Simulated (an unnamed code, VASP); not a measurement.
Two plane-wave programs on Au

```xyz
1
Lattice="0.0000 2.0241 2.0241 2.0241 0.0000 2.0241 2.0241 2.0241 0.0000" Properties=species:S:1:pos:R:3 pbc="T T T"
Au    0.0000    0.0000    0.0000
```

Alike in both runs: functional LDA; k mesh 14 × 14 × 14; occupations fermi-dirac, width 0.15 eV; no spin polarisation.

The unnamed code relaxed the structure, and its values are those at the end. VASP's run is a single point on that final structure, the one shown.

|  | VASP | unnamed code |
| --- | --- | --- |
| version | VASP 6.6.1 | unnamed code |
| potentials or method | VASP PAW LDA potentials, release 64 (Au), cutoff 520 eV | scalar-relativistic, plane waves, PAW |
| valence electrons in the cell | 11 | 19 |

```tsv
	VASP	unnamed code	unnamed code less VASP
gap on the k mesh at the Fermi level (eV)	none	none	-
pressure (GPa)	0.5	0.0	-0.49
```

LDA's correlation is that of Perdew and Zunger in VASP and of Perdew and Wang (1992) in the unnamed code. A gap of «none» marks a metal or a gap that the smearing closes. VASP's potentials hold 11 valence electrons a cell and the unnamed code's 19, so a difference there can come from the potentials and not from the codes.

Neither program's run includes spin-orbit coupling.

How long it took:

|  | unnamed code | VASP |
| --- | --- | --- |
| wall time | 1 s | not given |
| run on | 4 threads | 1 core |
| processor | Intel Xeon 6975P-C (Granite Rapids) | Intel Xeon 6975P-C (Granite Rapids) |
| launch command | `dft run input.yaml --threads 4 --pin off --max-ram 10240MiB --backend cpu --events-out ev --progress --plain --runs-dir out` | `mpirun -np 1 vasp_std > vasp.out` |

Each run was timed once on a shared host, so it is rough. The unnamed code's time covers its whole relaxation, of 4 steps. The unnamed code was a development build. These times show the scale of the cost.
